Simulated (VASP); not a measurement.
# Ti (Im-3m) in VASP: single point with PBE

Aim: the single point of Ti with PBE.

Everything below comes from runs of VASP 6.6.1. Logs are shortened: lines on timing, memory, paths and dates and some standing lists are left out, and cuts for length are marked.

**1. The cell of the first run**

It takes space group Im-3m (No. 229, cubic). Conventional cell: a = 3.256 Å, b = 3.256 Å, c = 3.256 Å, α = 90.00°, β = 90.00°, γ = 90.00°. Ti (site symmetry m-3m) has 14 Ti at 2.82 to 3.26 Å within 3.7 Å.

This isn't the form of Ti at room conditions, which is hcp.

**2. Single point, PBE**

INCAR

```
PREC = Accurate
ENCUT = 520
EDIFF = 1E-7
ISMEAR = 0
SIGMA = 0.1
LREAL = F
LASPH = T
NELM = 100
ALGO = Normal
ISIF = 2
LWAVE = F
LCHARG = F
GGA = PE
ISYM = 0
NBANDS = 12
```

KPOINTS

```
Automatic mesh
0
Gamma
  11 11 21
```

POSCAR

```
Ti
1.0
    3.2555055271      0.0000000000      0.0000000000
    0.0000000000      3.2555055271      0.0000000000
    1.6277527636     -1.6277527636      1.6277527636
Ti
1
Direct
    0.0000000000      0.0000000000      0.0000000000
```

Potentials or basis: VASP PAW PBE potentials, release 64 (Ti_sv).

Run with:

```bash
$ cat potpaw_PBE.64/Ti_sv/POTCAR > POTCAR
$ mpirun -np 1 vasp_std > vasp.out
```

OUTCAR:

```text
PREC = Accurate
   ENCUT = 520
   EDIFF = 1E-7
   ISMEAR = 0
   LREAL = F
   LASPH = T
   NELM = 100
   ISIF = 2
   GGA = PE
   ISYM = 0

 ion  position               nearest neighbor table
   1  0.000  0.000  0.000-

IMPORTANT INFORMATION: All symmetrisations will be switched off!
NOSYMM: (Re-)initialisation of all symmetry stuff for point group C_1.

----------------------------------------------------------------------------------------

                                     Primitive cell

  volume of cell :      17.2514

  direct lattice vectors                    reciprocal lattice vectors
     3.255505527  0.000000000  0.000000000     0.307171956  0.000000000 -0.307171956
     0.000000000  3.255505527  0.000000000     0.000000000  0.307171956  0.307171956
     1.627752764 -1.627752764  1.627752764     0.000000000  0.000000000  0.614343912

  length of vectors
     3.255505527  3.255505527  2.819350489     0.434406746  0.434406746  0.614343912

  position of ions in fractional coordinates (direct lattice)
     0.000000000  0.000000000  0.000000000

  ion indices of the primitive-cell ions
   primitive index   ion index
                 1           1

----------------------------------------------------------------------------------------

 KPOINTS: Automatic mesh

Automatic generation of k-mesh.
 Grid dimensions read from file:
 generate k-points for:   11   11   21

 Generating k-lattice:

  Cartesian coordinates                     Fractional coordinates (reciprocal lattice)
     0.027924723  0.000000000 -0.027924723     0.090909091  0.000000000  0.000000000
     0.000000000  0.027924723  0.027924723     0.000000000  0.090909091  0.000000000
     0.000000000  0.000000000  0.029254472     0.000000000  0.000000000  0.047619048

  Length of vectors
     0.039491522  0.039491522  0.029254472

  Shift w.r.t. Gamma in fractional coordinates (k-lattice)
     0.000000000  0.000000000  0.000000000

 -----------------------------------------------------------------------------
|                                                                             |
|           W    W    AA    RRRRR   N    N  II  N    N   GGGG   !!!           |
|           W    W   A  A   R    R  NN   N  II  NN   N  G    G  !!!           |
|           W    W  A    A  R    R  N N  N  II  N N  N  G       !!!           |
|           W WW W  AAAAAA  RRRRR   N  N N  II  N  N N  G  GGG   !            |
|           WW  WW  A    A  R   R   N   NN  II  N   NN  G    G                |
|           W    W  A    A  R    R  N    N  II  N    N   GGGG   !!!           |
|                                                                             |
|     Your reciprocal lattice and k-lattice belong to different lattice       |
|     classes:                                                                |
|                                                                             |
|        The reciprocal lattice is face-centered cubic,                       |
|        whereas your k-lattice is base-centered monoclinic.                  |
|                                                                             |
|     Results are often still useful ...                                      |
|                                                                             |
 -----------------------------------------------------------------------------

 WARNING: IBZKPT: internal override: KBLOWUP is changed to .FALSE.
      ... skipping the blow-up phase ...

 Subroutine IBZKPT returns following result:
 ===========================================

 Found   1271 irreducible k-points:

 Following reciprocal coordinates:
            Coordinates               Weight
  0.000000  0.000000  0.000000      1.000000
  0.090909  0.000000  0.000000      2.000000
  0.181818  0.000000  0.000000      2.000000
  0.272727  0.000000  0.000000      2.000000
  0.363636  0.000000  0.000000      2.000000
  0.454545  0.000000  0.000000      2.000000
[... 16 lines left out ...]
  0.454545  0.181818  0.000000      2.000000
 -0.454545  0.181818  0.000000      2.000000
 [... further k-points ...]
   k-points           NKPTS =   1271   k-points in BZ     NKDIM =   1271   number of bands    NBANDS=     12
   number of dos      NEDOS =    301   number of ions     NIONS =      1
   total plane-waves  NPLWV =  13824
   dimension x,y,z NGX =    24 NGY =   24 NGZ =   24
   dimension x,y,z NGXF=    48 NGYF=   48 NGZF=   48
   ions per type =               1
   NGX,Y,Z   is equivalent  to a cutoff of  12.26, 12.26, 14.15 a.u.
   NGXF,Y,Z  is equivalent  to a cutoff of  24.51, 24.51, 28.30 a.u.
 SYSTEM =  unknown system
   PREC   = accura    normal or accurate (medium, high low for compatibility)
   ISTART =      0    job   : 0-new  1-cont  2-samecut
   ICHARG =      2    charge: 1-file 2-atom 10-const
   ISPIN  =      1    spin polarized calculation?
   LNONCOLLINEAR =      F non collinear calculations
   LSORBIT =      F    spin-orbit coupling
   LASPH  =      T    aspherical Exc in radial PAW
   ENCUT  =  520.0 eV  38.22 Ry    6.18 a.u.   6.05  6.05  5.24*2*pi/ulx,y,z
   NELM   =    100;   NELMIN=  2; NELMDL= -5     # of ELM steps
   EDIFF  = 0.1E-06   stopping-criterion for ELM
   LREAL  =      F    real-space projection
   EDIFFG = 0.1E-05   stopping-criterion for IOM
   NSW    =      0    number of steps for IOM
   IBRION =     -1    ionic relax: 0-MD 1-quasi-New 2-CG
   NFREE  =      0    steps in history (QN), initial steepest desc. (CG)
   ISIF   =      2    stress and relaxation
   ISYM   =      0    0-nonsym 1-usesym 2-fastsym
   POTIM  = 0.5000    time-step for ionic-motion
   TEBEG  =    0.0;   TEEND  =   0.0 temperature during run
   PSTRESS=    0.0 pullay stress
   NELECT =      12.0000    total number of electrons
   NUPDOWN=      -1.0000    fix difference up-down
   EMIN   =  10.00;   EMAX   =-10.00  energy-range for DOS
   EFERMI =   0.00;   METHOD = LEGACY
   ISMEAR =     0;   SIGMA  =   0.10  broadening in eV -4-tet -1-fermi 0-gaus
   EFERMI_NEDOS =   21; number of points for ismear=-14 and -15
   IALGO  =     38    algorithm
   IMIX   =      4    mixing-type and parameters
     AMIX     =   0.40;   BMIX     =  1.00
     AMIX_MAG =   1.60;   BMIX_MAG =  1.00
  volume/ion in A,a.u.               =      17.25       116.42
  Fermi-wavevector in a.u.,A,eV,Ry     =   1.450530  2.741105 28.627177  2.104038
  Thomas-Fermi vector in A             =   2.568132
   LORBIT       =      0    0 simple, 1 ext, 2 COOP (PROOUT), +10 PAW based schemes
   GGA     = PE    functional components
   LHFCALC =     F    Hartree Fock is set to
   AEXX    =    0.0000 exact exchange contribution
   IVDW    =     0    specifies the selected vdW correction
   LEPSILON=     F    determine dielectric tensor
   LRPA    =     F    only Hartree local field effects (RPA)
 non-spin polarized calculation
 Gauss-broadening in eV      SIGMA  =   0.10
  energy-cutoff  :      520.00
  volume of cell :       17.25
 maximum number of plane-waves:       478
   NGX = 13   NGY = 13   NGZ = 11

 number of electron      11.9999997 magnetization

 Free energy of the ion-electron system (eV)
  ---------------------------------------------------
  ext. energy  EPLUGINS =         0.00000000
  ---------------------------------------------------
  free energy    TOTEN  =        -7.73015671 eV

  energy without entropy =       -7.71870131  energy(sigma->0) =       -7.72442901

 E-fermi :   8.1579     XC(G=0): -11.5256

 val. band max:        8.1569567118   @ k =  -0.1818   0.0000   0.1429
 cond. band min:       8.1600988341   @ k =  -0.3636   0.2727   0.0952
 fundamental gap:      0.0031421224
 Fermi energy:         8.1578710645

 k-point     1 :       0.0000    0.0000    0.0000
  band No.  band energies     occupation
      1     -48.3622      2.00000
      2     -24.2114      2.00000
      3     -24.2112      2.00000
      4     -24.2099      2.00000
      5       2.1882      2.00000
      6       9.1503      0.00000
      7       9.1503      0.00000
      8       9.1512      0.00000
      9      10.9221      0.00000
     10      10.9223      0.00000
     11      25.6159      0.00000
     12      25.6163      0.00000

 k-point     2 :       0.0909    0.0000    0.0000
  band No.  band energies     occupation
      1     -48.3516      2.00000
      2     -24.2672      2.00000
      3     -24.2282      2.00000
      4     -24.2117      2.00000
      5       2.4710      2.00000
      6       9.0225      0.00000
      7       9.1088      0.00000
      8       9.3568      0.00000
      9      10.7822      0.00000
     10      10.9305      0.00000
     11      25.1717      0.00000
     12      25.5608      0.00000

 k-point     3 :       0.1818    0.0000    0.0000
  band No.  band energies     occupation
      1     -48.3231      2.00000
      2     -24.4173      2.00000
      3     -24.2747      2.00000
      4     -24.2126      2.00000
      5       3.2632      2.00000
      6       8.6968      0.00000
      7       8.8875      0.00000
      8       9.9421      0.00000
      9      10.6051      0.00000
     10      10.9674      0.00000
     11      23.7033      0.00000
     12      24.9277      0.00000

 k-point     4 :       0.2727    0.0000    0.0000
  band No.  band energies     occupation
      1     -48.2855      2.00000
      2     -24.6097      2.00000
      3     -24.3351      2.00000
      4     -24.2139      2.00000
      5       4.3635      2.00000
      6       8.3028      0.04037
      7       8.5401      0.00000
      8      10.6657      0.00000
      9      10.8014      0.00000
     10      11.0496      0.00000
     11      21.3901      0.00000
     12      23.6302      0.00000

 k-point     5 :       0.3636    0.0000    0.0000
  band No.  band energies     occupation
      1     -48.2508      2.00000
      2     -24.7826      2.00000
      3     -24.3900      2.00000
      4     -24.2152      2.00000
      5       5.3071      2.00000
      6       7.9679      1.99277
      7       8.5863      0.00000
      8      10.8343      0.00000
      9      11.1633      0.00000
     10      11.7249      0.00000
     11      18.9577      0.00000
     12      22.4064      0.00000
[... 228 lines left out ...]
      1     -48.2990      2.00000
      2     -24.5339      2.00000
      3     -24.3040      2.00000
      4     -24.2309      2.00000
      5       3.9788      2.00000
      6       8.4799      0.00001
      7       8.5731      0.00000
      8      10.4808      0.00000
      9      10.5548      0.00000
     10      11.0977      0.00000
     11      22.6483      0.00000
     12      23.8283      0.00000

 k-point    22 :       0.3636    0.1818    0.0000
  band No.  band energies     occupation
      1     -48.2673      2.00000
      2     -24.6627      2.00000
      3     -24.3615      2.00000
      4     -24.2575      2.00000
      5       5.0047      2.00000
      6       8.0770      1.74731
      7       8.2952      0.05218
      8      10.4819      0.00000
      9      11.2260      0.00000
     10      11.5066      0.00000
     11      21.4942      0.00000
     12      21.7412      0.00000

 k-point    23 :       0.4545    0.1818    0.0000
  band No.  band energies     occupation
      1     -48.2380      2.00000
      2     -24.7647      2.00000
      3     -24.4416      2.00000
      4     -24.2690      2.00000
      5       5.9588      2.00000
      6       7.7730      2.00000
      7       8.1772      0.78410
      8      10.6617      0.00000
      9      11.3189      0.00000
     10      12.5995      0.00000
     11      19.1334      0.00000
     12      20.6388      0.00000

 k-point    24 :      -0.4545    0.1818    0.0000
  band No.  band energies     occupation
      1     -48.2206      2.00000
      2     -24.8188      2.00000
      3     -24.4974      2.00000
      4     -24.2732      2.00000
      5       6.3248      2.00000
      6       7.7526      2.00000
      7       8.3093      0.03218
      8      10.8291      0.00000
      9      11.4097      0.00000
     10      13.5891      0.00000
     11      17.1985      0.00000
     12      20.0175      0.00000

 [... further k-points ...]

------------------------ aborting loop because EDIFF is reached ----------------------------------------

  FORCE on cell =-STRESS in cart. coord.  units (eV):
  Direction    XX          YY          ZZ          XY          YZ          ZX
  --------------------------------------------------------------------------------------
  -------------------------------------------------------------------------------------
  Total       -0.0223728     -0.0223723     -0.0327176      0.0022712      0.0012974     -0.0012979
  in kB       -2.0778095     -2.0777670     -3.0385546      0.2109321      0.1204922     -0.1205398
  external PRESSURE =      -2.3980437 kB  Pullay stress =       0.0000000 kB

 VOLUME and BASIS-vectors are now :
 -----------------------------------------------------------------------------
  energy-cutoff  :      520.00
  volume of cell :       17.25
      direct lattice vectors                 reciprocal lattice vectors
     3.255505527  0.000000000  0.000000000     0.307171956  0.000000000 -0.307171956
     0.000000000  3.255505527  0.000000000     0.000000000  0.307171956  0.307171956
     1.627752764 -1.627752764  1.627752764     0.000000000  0.000000000  0.614343912

 POSITION                                       TOTAL-FORCE (eV/Angst)
 -----------------------------------------------------------------------------------
      0.00000      0.00000      0.00000        -0.000000      0.000000     -0.000000
 -----------------------------------------------------------------------------------
    total drift:                               -0.000000      0.000000     -0.000000

  FREE ENERGIE OF THE ION-ELECTRON SYSTEM (eV)
  ---------------------------------------------------
  free  energy   TOTEN  =        -7.7301567108 eV

  energy  without entropy=       -7.7187013112  energy(sigma->0) =       -7.72442901
```

It took 89 s on 1 thread of Intel Xeon 6975P-C (Granite Rapids), shared host; peak memory 0.36 GiB.

What came out:

| Property | Result |
| --- | --- |
| Free energy | -7.7302 eV |
| Pressure | -0.2 GPa |
| Band gap on the k mesh | zero (bands 6 and 7 overlap by 1.60 eV) |

Levels at points of the mesh, in eV from the Fermi level:
| k point | band 3 | band 4 | band 5 | band 6 | band 7 | band 8 | band 9 | band 10 |
| --- | --- | --- | --- | --- | --- | --- | --- | --- |
| (0.00, 0.00, 0.00) | -32.37 | -32.37 | -5.97 | 0.99 | 0.99 | 0.99 | 2.76 | 2.76 |
